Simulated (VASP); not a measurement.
# AlCo (Pm-3m) in VASP: vibrations by perturbation theory with LDA

Aim: the vibrations by perturbation theory of AlCo with LDA.

Program: VASP 6.6.1. These are calculated values, not measurements. Logs are shortened: lines on timing, memory, paths and dates and some standing lists are left out, and cuts for length are marked.

## Step 1: The cell of the first run

It takes space group Pm-3m (No. 221, cubic). Conventional cell: a = 2.795 Å, b = 2.795 Å, c = 2.795 Å, α = 90.00°, β = 90.00°, γ = 90.00°. Within 3.2 Å of Al (site symmetry m-3m) lie 8 Co at 2.42 Å and 6 Al at 2.80 Å. Within 3.2 Å of Co (site symmetry m-3m) lie 8 Al at 2.42 Å and 6 Co at 2.80 Å.

## Step 2: Vibrations by perturbation theory, LDA

The input, INCAR:

```
PREC = Accurate
ENCUT = 600
EDIFF = 1E-8
ISMEAR = -1
SIGMA = 0.15
LREAL = F
LASPH = T
NELM = 120
ALGO = Normal
ISIF = 2
LWAVE = F
LCHARG = T
IBRION = 8
NSW = 1
GGA_COMPAT = F
```

The input, KPOINTS:

```
regular mesh
0
Gamma
  12 12 12
```

The input, POSCAR:

```
AlCo
1.0
    2.7954078692      0.0000000000      0.0000000000
    0.0000000000      2.7954078692      0.0000000000
    0.0000000000      0.0000000000      2.7954078692
Al Co
1 1
Direct
    0.0000000000      0.0000000000      0.0000000000
    0.5000000000      0.5000000000      0.5000000000
```

Potentials or basis: VASP PAW LDA potentials, release 64 (Al, Co).

On the command line:

```sh
$ cat potpaw_LDA.64/Al/POTCAR potpaw_LDA.64/Co/POTCAR > POTCAR
$ mpirun -np 1 vasp_std > vasp.out
```

OUTCAR:

```text
PREC = Accurate
   ENCUT = 600
   EDIFF = 1E-8
   ISMEAR = -1
   LREAL = F
   LASPH = T
   NELM = 120
   ISIF = 2
   IBRION = 8
   NSW = 1

 ion  position               nearest neighbor table
   1  0.000  0.000  0.000-   2 2.42   2 2.42   2 2.42   2 2.42   2 2.42   2 2.42   2 2.42   2 2.42

   2  0.500  0.500  0.500-   1 2.42   1 2.42   1 2.42   1 2.42   1 2.42   1 2.42   1 2.42   1 2.42

  LATTYP: Found a simple cubic cell.
 ALAT       =     2.7954078692

  Lattice vectors:

 A1 = (   2.7954078692,   0.0000000000,   0.0000000000)
 A2 = (   0.0000000000,   2.7954078692,   0.0000000000)
 A3 = (   0.0000000000,   0.0000000000,   2.7954078692)

Analysis of symmetry for initial positions (statically):
=====================================================================
 Subroutine PRICEL returns:
 Original cell was already a primitive cell.

 Routine SETGRP: Setting up the symmetry group for a
 simple cubic supercell.

 Subroutine GETGRP returns: Found 48 space group operations
 (whereof 48 operations were pure point group operations)
 out of a pool of 48 trial point group operations.

The static configuration has the point symmetry O_h .

Analysis of symmetry for dynamics (positions and initial velocities):
=====================================================================
 Subroutine PRICEL returns:
 Original cell was already a primitive cell.

 Routine SETGRP: Setting up the symmetry group for a
 simple cubic supercell.

 Subroutine GETGRP returns: Found 48 space group operations
 (whereof 48 operations were pure point group operations)
 out of a pool of 48 trial point group operations.

The dynamic configuration has the point symmetry O_h .

 Subroutine INISYM returns: Found 48 space group operations
 (whereof 48 operations are pure point group operations),
 and found     1 'primitive' translations

----------------------------------------------------------------------------------------

                                     Primitive cell

  volume of cell :      21.8442

  direct lattice vectors                    reciprocal lattice vectors
     2.795407869  0.000000000  0.000000000     0.357729550  0.000000000  0.000000000
     0.000000000  2.795407869  0.000000000     0.000000000  0.357729550  0.000000000
     0.000000000  0.000000000  2.795407869     0.000000000  0.000000000  0.357729550

  length of vectors
     2.795407869  2.795407869  2.795407869     0.357729550  0.357729550  0.357729550

  position of ions in fractional coordinates (direct lattice)
     0.000000000  0.000000000  0.000000000
     0.500000000  0.500000000  0.500000000

  ion indices of the primitive-cell ions
   primitive index   ion index
                 1           1
                 2           2

----------------------------------------------------------------------------------------

 KPOINTS: regular mesh

Automatic generation of k-mesh.
 Grid dimensions read from file:
 generate k-points for:   12   12   12

 Generating k-lattice:

  Cartesian coordinates                     Fractional coordinates (reciprocal lattice)
     0.029810796  0.000000000  0.000000000     0.083333333  0.000000000  0.000000000
     0.000000000  0.029810796  0.000000000     0.000000000  0.083333333  0.000000000
     0.000000000  0.000000000  0.029810796     0.000000000  0.000000000  0.083333333

  Length of vectors
     0.029810796  0.029810796  0.029810796

  Shift w.r.t. Gamma in fractional coordinates (k-lattice)
     0.000000000  0.000000000  0.000000000
[... 80 lines left out ...]
   LEPSILON=     F    determine dielectric tensor
   LRPA    =     F    only Hartree local field effects (RPA)
 non-spin polarized calculation
  energy-cutoff  :      600.00
  volume of cell :       21.84
 maximum number of plane-waves:       743
 NGX is ok and might be reduce to    24

--------------------------------------- Ionic step        1  -------------------------------------------

 number of electron      12.0000000 magnetization

 Free energy of the ion-electron system (eV)
  ---------------------------------------------------
  ext. energy  EPLUGINS =         0.00000000
  ---------------------------------------------------
  free energy    TOTEN  =       -13.73986551 eV

  energy without entropy =      -13.67634466  energy(sigma->0) =      -13.70810508

 E-fermi :  11.0101     XC(G=0): -12.7979

 val. band max:       10.9571940943   @ k =   0.5000   0.4167   0.0833
 cond. band min:      11.0690914050   @ k =   0.4167   0.4167   0.0000
 fundamental gap:      0.1118973107
 Fermi energy:        11.0100703286

 k-point     1 :       0.0000    0.0000    0.0000
  band No.  band energies     occupation
      1      -0.3104      2.00000
      2       7.8404      2.00000
      3       7.8404      2.00000
      4      10.2179      1.98988
      5      10.2179      1.98988
      6      10.2179      1.98988
      7      17.3350      0.00000
      8      17.3350      0.00000
      9      17.3350      0.00000
     10      20.1599      0.00000
[... 287 lines left out ...]
 k-point    24 :       0.4167    0.3333    0.0000
  band No.  band energies     occupation
      1       4.5544      2.00000
      2       6.7416      2.00000
      3       8.3724      2.00000
      4       8.9470      2.00000
      5       9.4784      1.99993
      6       9.6678      1.99974
      7      11.3114      0.23656
      8      14.7112      0.00000
      9      16.7552      0.00000
     10      23.2661      0.00000

 [... further k-points ...]

------------------------ aborting loop because EDIFF is reached ----------------------------------------

  FORCE on cell =-STRESS in cart. coord.  units (eV):
  Direction    XX          YY          ZZ          XY          YZ          ZX
  --------------------------------------------------------------------------------------
  -------------------------------------------------------------------------------------
  Total        0.0465807      0.0465807      0.0465807     -0.0000000     -0.0000000      0.0000000
  in kB        3.4164945      3.4164945      3.4164945     -0.0000000     -0.0000000      0.0000000
  external PRESSURE =       3.4164945 kB  Pullay stress =       0.0000000 kB

 VOLUME and BASIS-vectors are now :
 -----------------------------------------------------------------------------
  energy-cutoff  :      600.00
  volume of cell :       21.84
      direct lattice vectors                 reciprocal lattice vectors
     2.795407869  0.000000000  0.000000000     0.357729550  0.000000000  0.000000000
     0.000000000  2.795407869  0.000000000     0.000000000  0.357729550  0.000000000
     0.000000000  0.000000000  2.795407869     0.000000000  0.000000000  0.357729550

 POSITION                                       TOTAL-FORCE (eV/Angst)
 -----------------------------------------------------------------------------------
      0.00000      0.00000      0.00000         0.000000      0.000000      0.000000
      1.39770      1.39770      1.39770         0.000000      0.000000      0.000000
 -----------------------------------------------------------------------------------
    total drift:                                0.000000     -0.000000     -0.000000

  FREE ENERGIE OF THE ION-ELECTRON SYSTEM (eV)
  ---------------------------------------------------
  free  energy   TOTEN  =       -13.7398655129 eV

  energy  without entropy=      -13.6763446555  energy(sigma->0) =      -13.70810508

[... ionic steps 2 to 3 ...]

--------------------------------------- Ionic step        4  -------------------------------------------

------------------------ aborting loop because EDIFF is reached ----------------------------------------

[... ionic steps 5 to 6 ...]

--------------------------------------- Ionic step        7  -------------------------------------------

 Free energy of the ion-electron system (eV)
  ---------------------------------------------------
  ---------------------------------------------------
  free energy    TOTEN  =        -0.16949763 eV

  energy without entropy =       -0.16949763

------------------------ aborting loop because EDIFF is reached ----------------------------------------

 INTERNAL STRAIN TENSOR  FOR ION    2  DIRECTION 1   (eV/Angst):
 -----------------------------------------------------------------------------
     0.02926  0.00000  0.00000
     0.00000  0.01116  0.00000
     0.00000  0.00000  0.01116

 INTERNAL STRAIN TENSOR FOR ION    2 for displacements in x,y,z  (eV/Angst):
          X           Y           Z          XY          YZ          ZX
  --------------------------------------------------------------------------------
  x     0.00000     0.00000     0.00000     0.00000     0.00000     0.00000
  y     0.00000     0.00000     0.00000     0.00000     0.00000     0.00000
  z     0.00000     0.00000     0.00000     0.00000     0.00000     0.00000

 SECOND DERIVATIVES (NOT SYMMETRIZED)
 ------------------------------------
               1X          1Y          1Z          2X          2Y          2Z
  1X    -8.194807    0.000000   -0.000000    8.194807   -0.000000    0.000000
  1Y     0.000000   -8.194807   -0.000000   -0.000000    8.194807    0.000000
  1Z     0.000000    0.000000   -8.194807   -0.000000   -0.000000    8.194807
  2X     8.201641    0.000000   -0.000000   -8.201641   -0.000000    0.000000
  2Y     0.000000    8.201641    0.000000   -0.000000   -8.201641   -0.000000
  2Z     0.000000   -0.000000    8.201641   -0.000000    0.000000   -8.201641

 Eigenvectors and eigenvalues of the dynamical matrix
 ----------------------------------------------------

   1 f  =   10.404007 THz    65.370304 2PiTHz  347.040317 cm-1    43.027496 meV
             X         Y         Z           dx          dy          dz
      0.000000  0.000000  0.000000    -0.762409   -0.323275   -0.000000
      1.397704  1.397704  1.397704     0.516082    0.218828   -0.000000
[... 21 lines left out ...]
   6 f/i=    0.002013 THz     0.012647 2PiTHz    0.067140 cm-1     0.008324 meV
             X         Y         Z           dx          dy          dz
      0.000000  0.000000  0.000000    -0.003189    0.120052   -0.547543
      1.397704  1.397704  1.397704    -0.004711    0.177353   -0.808887

--------------------------------------------------------------------------------------------------------

 ELASTIC MODULI CONTR FROM IONIC RELAXATION (kBar)
 Direction    XX          YY          ZZ          XY          YZ          ZX
 --------------------------------------------------------------------------------
 XX           0.0000      0.0000      0.0000      0.0000      0.0000      0.0000
 YY           0.0000      0.0000      0.0000      0.0000      0.0000      0.0000
 ZZ           0.0000      0.0000      0.0000      0.0000      0.0000      0.0000
 XY           0.0000      0.0000      0.0000      0.0000      0.0000      0.0000
 YZ           0.0000      0.0000      0.0000      0.0000      0.0000      0.0000
 ZX           0.0000      0.0000      0.0000      0.0000      0.0000      0.0000
 --------------------------------------------------------------------------------
```

Wall time 1.7 min (1 thread of Intel Xeon 8481C, shared host); peak memory 0.26 GiB.

Results:

```yaml
Highest_phonon_frequency_at_Γ: 347 cm⁻¹
```

Phonon frequencies in cm⁻¹ (negative: imaginary):
| q point | frequencies |
| --- | --- |
| (0.000, 0.000, 0.000) | 0 0 0 347 347 347 |

Caveat: the run has no spin polarisation. Spin polarisation is off, so any magnetic state and its effect on volume and gap are missing.
